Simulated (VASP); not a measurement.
# GdRu3 (Pm-3m) in VASP: single point with PBE+U

Aim: the single point of GdRu3 with PBE+U.

Everything below comes from runs of VASP 6.6.1. Logs are shortened: lines on timing, memory, paths and dates and some standing lists are left out, and cuts for length are marked.

## 1. The cell of the first run

It takes space group Pm-3m (No. 221, cubic). The conventional cell has a = 4.200 Å, b = 4.200 Å, c = 4.200 Å, α = 90.00°, β = 90.00°, γ = 90.00°. Gd (site symmetry m-3m) has 12 Ru at 2.97 Å within 3.9 Å. Within 3.9 Å of Ru (site symmetry 4/mmm) lie 4 Gd at 2.97 Å and 8 Ru at 2.97 Å.

## 2. Single point, PBE+U, collinear spin (18.52 Å³/atom)

File INCAR:

```
SYSTEM = GdRu3
PREC     = Accurate       ! precision mode
ENCUT    = 690            ! plane-wave cutoff, eV
EDIFF    = 1E-6           ! SCF threshold, eV
ISMEAR   = 0              ! smearing method
SIGMA    = 0.05           ! smearing width, eV
LREAL    = .False.        ! projectors in reciprocal space
LASPH    = .True.         ! aspherical terms in the spheres
NELM     = 300            ! most SCF steps
ALGO     = All            ! electronic algorithm
ISIF     = 2              ! what is computed and relaxed
LWAVE    = .False.        ! write WAVECAR
LCHARG   = .True.         ! write CHGCAR
ISPIN    = 2              ! spin polarisation
MAGMOM   = 7.77 -0.48 -0.48 -0.48 ! initial moments
LORBIT   = 11             ! projections on sites
LMAXMIX  = 6              ! l up to which the mixer works
LDAU     = .True.         ! DFT+U
LDAUTYPE = 2            
LDAUL    = 3 -1           ! shell
LDAUU    = 6 0            ! U, eV
LDAUJ    = 0 0          
LDAUPRINT= 1            
GGA      = PE             ! functional
LVHAR    = .True.       
NBANDS   = 42             ! bands
GGA_COMPAT= .False.      
ISEARCH  = 1            
KPAR     = 4
```

File KPOINTS:

```
Automatic mesh
0
Gamma
  8 8 8
  0 0 0
```

File POSCAR:

```
GdRu3
1.0
    4.1997089903      0.0000000000      0.0000000000
    0.0000000000      4.1997089903      0.0000000000
    0.0000000000      0.0000000000      4.1997089903
Gd Ru
1 3
Direct
    0.0000000000      0.0000000000      0.0000000000
    0.0000000000      0.5000000000      0.5000000000
    0.5000000000      0.5000000000      0.0000000000
    0.5000000000      0.0000000000      0.5000000000
```

Potentials or basis: VASP PAW PBE potentials, release 64 (Gd, Ru_pv).

The run is started by

```
$ cat potpaw_PBE.64/Gd/POTCAR potpaw_PBE.64/Ru_pv/POTCAR > POTCAR
$ mpirun -np 4 vasp_std > vasp.out
```

OUTCAR:

```text
SYSTEM = GdRu3
   PREC = Accurate
   ENCUT = 690
   EDIFF = 1E-6
   ISMEAR = 0
   LREAL = .False.
   LASPH = .True.
   NELM = 300
   ISIF = 2
   ISPIN = 2
   LORBIT = 11
   GGA = PE

 ion  position               nearest neighbor table
   1  0.000  0.000  0.000-   2 2.97   3 2.97   4 2.97   2 2.97   4 2.97   2 2.97   3 2.97   2 2.97
                             3 2.97   4 2.97   4 2.97   3 2.97
   2  0.000  0.500  0.500-   1 2.97   3 2.97   4 2.97   1 2.97   3 2.97   1 2.97   4 2.97   1 2.97
                             3 2.97   4 2.97   3 2.97   4 2.97
   3  0.500  0.500  0.000-   1 2.97   2 2.97   4 2.97   2 2.97   4 2.97   1 2.97   4 2.97   4 2.97
                             1 2.97   2 2.97   2 2.97   1 2.97
   4  0.500  0.000  0.500-   1 2.97   2 2.97   3 2.97   1 2.97   3 2.97   2 2.97   3 2.97   3 2.97
                             1 2.97   2 2.97   1 2.97   2 2.97

  LATTYP: Found a simple cubic cell.
 ALAT       =     4.1997089903

  Lattice vectors:

 A1 = (   4.1997089903,   0.0000000000,   0.0000000000)
 A2 = (   0.0000000000,   4.1997089903,   0.0000000000)
 A3 = (   0.0000000000,   0.0000000000,   4.1997089903)

Analysis of symmetry for initial positions (statically):
=====================================================================
 Subroutine PRICEL returns:
 Original cell was already a primitive cell.

 Routine SETGRP: Setting up the symmetry group for a
 simple cubic supercell.

 Subroutine GETGRP returns: Found 48 space group operations
 (whereof 48 operations were pure point group operations)
 out of a pool of 48 trial point group operations.

The static configuration has the point symmetry O_h .

Analysis of symmetry for dynamics (positions and initial velocities):
=====================================================================
 Subroutine PRICEL returns:
 Original cell was already a primitive cell.

 Routine SETGRP: Setting up the symmetry group for a
 simple cubic supercell.

 Subroutine GETGRP returns: Found 48 space group operations
[... 200 lines left out ...]
  o =  0.9911  v =  0.7905  0.0000  0.6123  0.0001  0.0054  0.0000 -0.0070  0.0000  0.0000  0.0000  0.0000  0.0000  0.0000  0.0000      0.0000  0.0000  0.0000  0.0000  0.0000  0.0000  0.0000  0.0000  0.0000  0.0000  0.0000  0.0000  0.0000  0.0000
  o =  0.9911  v = -0.0070 -0.0000 -0.0054  0.0138  0.6123 -0.0000 -0.7905  0.0000  0.0000  0.0000  0.0000  0.0000  0.0000  0.0000      0.0000  0.0000  0.0000  0.0000  0.0000  0.0000  0.0000  0.0000  0.0000  0.0000  0.0000  0.0000  0.0000  0.0000
  o =  0.9911  v =  0.0000 -0.0000  0.0000 -0.9999  0.0085  0.0000 -0.0109  0.0000  0.0000  0.0000  0.0000  0.0000  0.0000  0.0000      0.0000  0.0000  0.0000  0.0000  0.0000  0.0000  0.0000  0.0000  0.0000  0.0000  0.0000  0.0000  0.0000  0.0000
  o =  0.9922  v = -0.0000  1.0000 -0.0000 -0.0000  0.0000  0.0000 -0.0000  0.0000  0.0000  0.0000  0.0000  0.0000  0.0000  0.0000      0.0000  0.0000  0.0000  0.0000  0.0000  0.0000  0.0000  0.0000  0.0000  0.0000  0.0000  0.0000  0.0000  0.0000

 number of electron      59.9999981 magnetization       5.8808957

 Free energy of the ion-electron system (eV)
  ---------------------------------------------------
  ext. energy  EPLUGINS =         0.00000000
  ---------------------------------------------------
  free energy    TOTEN  =       -37.57141772 eV

  energy without entropy =      -37.56441832  energy(sigma->0) =      -37.56791802

 E-fermi :   7.3381     XC(G=0): -12.3936

 val. band max:        7.3358717118   @ k =   0.5000   0.5000   0.1250
 cond. band min:       7.3481247401   @ k =   0.3750   0.3750   0.0000
 fundamental gap:      0.0122530283
 Fermi energy:         7.3380610179

 spin component 1

 k-point     1 :       0.0000    0.0000    0.0000
  band No.  band energies     occupation
      1     -36.3631      1.00000
      2     -34.6111      1.00000
      3     -34.6111      1.00000
      4     -34.6111      1.00000
      5     -34.4024      1.00000
      6     -34.4024      1.00000
[... 2153 lines left out ...]
     41      12.4727      0.00000
     42      13.4126      0.00000

 [... further k-points ...]

------------------------ aborting loop because EDIFF is reached ----------------------------------------

  FORCE on cell =-STRESS in cart. coord.  units (eV):
  Direction    XX          YY          ZZ          XY          YZ          ZX
  --------------------------------------------------------------------------------------
  -------------------------------------------------------------------------------------
  Total       -5.8851370     -5.8851370     -5.8851370      0.0000000     -0.0000000      0.0000000
  in kB     -127.2944780   -127.2944780   -127.2944780      0.0000000     -0.0000000      0.0000000
  external PRESSURE =    -127.2944780 kB  Pullay stress =       0.0000000 kB

 VOLUME and BASIS-vectors are now :
 -----------------------------------------------------------------------------
  energy-cutoff  :      690.00
  volume of cell :       74.07
      direct lattice vectors                 reciprocal lattice vectors
     4.199708990  0.000000000  0.000000000     0.238111736  0.000000000  0.000000000
     0.000000000  4.199708990  0.000000000     0.000000000  0.238111736  0.000000000
     0.000000000  0.000000000  4.199708990     0.000000000  0.000000000  0.238111736

 POSITION                                       TOTAL-FORCE (eV/Angst)
 -----------------------------------------------------------------------------------
      0.00000      0.00000      0.00000         0.000000      0.000000      0.000000
      0.00000      2.09985      2.09985         0.000000      0.000000      0.000000
      2.09985      2.09985      0.00000         0.000000      0.000000      0.000000
      2.09985      0.00000      2.09985         0.000000      0.000000      0.000000
 -----------------------------------------------------------------------------------
    total drift:                                0.000000      0.000000      0.000000

  FREE ENERGIE OF THE ION-ELECTRON SYSTEM (eV)
  ---------------------------------------------------
  free  energy   TOTEN  =       -37.5714177158 eV

  energy  without entropy=      -37.5644201982  energy(sigma->0) =      -37.56791896

 total charge

# of ion       s       p       d       f       tot
--------------------------------------------------
    1        2.063   5.621   0.652   6.969  15.304
    2        0.348   6.136   5.959   0.000  12.442
    3        0.348   6.136   5.959   0.000  12.442
    4        0.348   6.136   5.959   0.000  12.442
--------------------------------------------------
tot          3.106  24.028  18.528   6.969  52.630

 magnetization (x)

# of ion       s       p       d       f       tot
--------------------------------------------------
    1        0.004  -0.076   0.097   6.880   6.905
    2       -0.002   0.004  -0.430   0.000  -0.428
    3       -0.002   0.004  -0.430   0.000  -0.428
    4       -0.002   0.004  -0.430   0.000  -0.428
--------------------------------------------------
tot         -0.002  -0.063  -1.195   6.880   5.620
```

stdout:

```text
POSCAR found type information on POSCAR GdRu
 POSCAR found :  2 types and       4 ions
 scaLAPACK will be used
 LDA part: xc-table for (Slater+PW92), standard interpolation
 POSCAR, INCAR and KPOINTS ok, starting setup
 FFT: planning ... GRIDC
[... 83 lines left out ...]
 gam= 0.747 trial= 0.844  step=  1.1652 mean=  0.8441
 gam= 0.917 g(H,U,f)=  0.156E-05 0.106E-06 0.895E-08 ort(H,U,f) = 0.124E-06-0.101E-07-0.166E-08
 gam= 0.917 trial= 0.876  step=  1.1645 mean=  0.8762
 gam= 0.000 g(H,U,f)=  0.152E-05 0.545E-07 0.904E-08 ort(H,U,f) =-0.111E-06-0.492E-07-0.346E-08
 gam= 0.000 trial= 0.905  step=  0.5587 mean=  0.9051
 gam= 0.469 g(H,U,f)=  0.715E-06 0.232E-07 0.379E-08 ort(H,U,f) = 0.771E-07-0.256E-08 0.166E-08
 gam= 0.469 trial= 0.870  step=  1.4834 mean=  0.8704
 final diagonalization occupied
```

It took 3.5 min on 4 MPI ranks of Intel Xeon Platinum 8259CL at 2.50GHz (Skylake/Cascade Lake), shared host; peak memory 0.7 GiB.

Results:

```yaml
Free_energy: -37.5714 eV
Pressure: -12.7 GPa
Net_moment: 5.88 μB per cell
Site_moments: Gd +6.91; Ru -0.43 μB
Valence_electrons_inside_the_program's_atomic_spheres: Gd 15.30; Ru 12.44
```

Eigenvalues of the final occupation matrices:
```
    site  spin  trace                         eigenvalues
site 1 f     1   6.93  0.99 0.99 0.99 0.99 0.99 0.99 0.99
site 1 f     2   0.05  0.00 0.00 0.00 0.01 0.01 0.01 0.01
```

Caveat: the cell stands under tension; spin-orbit coupling is left out, which moves the levels of the heavy elements.
